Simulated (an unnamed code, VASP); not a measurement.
**Two plane-wave programs on Cu**

```
CELL_PARAMETERS angstrom
-1.42740 1.42740 1.34108
1.42740 -1.42740 1.34108
2.85479 2.85479 0.00000
ATOMIC_POSITIONS crystal
Cu 0.98647 0.98647 0.00000
Cu 0.51353 0.51353 0.50000
```

Change from the starting cell: mode 1 frozen in at +0.000 Å and mode 5 at -0.036 Å (largest displacements).

Alike in both runs: task single point; functional LDA; k mesh 20 × 20 × 12; occupations gaussian, width 0.15 eV; no spin polarisation.

|  | VASP | unnamed code |
| --- | --- | --- |
| version | VASP 6.6.1 | unnamed code |
| potentials or method | VASP PAW LDA potentials, release 64 (Cu_sv_GW) | scalar-relativistic, plane waves, PAW |
| plane-wave cutoff (eV) | 820 | 520 |
| valence electrons in the cell | 38 | 38 |

The unnamed code gave:

| Item | Value |
| --- | --- |
| gap on the k mesh at the Fermi level (eV) | none |
| pressure (GPa) | 0.2 |
| traceless stress, the component that is largest in VASP (GPa) | 0.43 |
| rms of the force components (eV/Å) | 0.148 |

Problem. Estimate VASP's values.

Solution. gap on the k mesh at the Fermi level (eV): none; pressure (GPa): -0.7; traceless stress, the component that is largest in VASP (GPa): 0.44; rms of the force components (eV/Å): 0.151.

The unnamed code warns that its potentials were made for another functional, while VASP's fit it. LDA's correlation is that of Perdew and Zunger in VASP and of Perdew and Wang (1992) in the unnamed code. Atom by atom the forces differ by 0.002 eV/Å (rms over components). A gap of «none» marks a metal or a gap that the smearing closes.

Time and hardware:

- unnamed code: 18 s of wall time on 2 threads of an Arm Neoverse V1, started by `dft run input.yaml --threads 2 --pin off --max-ram 4096MiB --backend cpu --events-out ev --progress --plain --runs-dir out`.

Each run was timed once on a shared host, so it is rough. A run may also have computed things that aren't shown. The unnamed code was a development build.
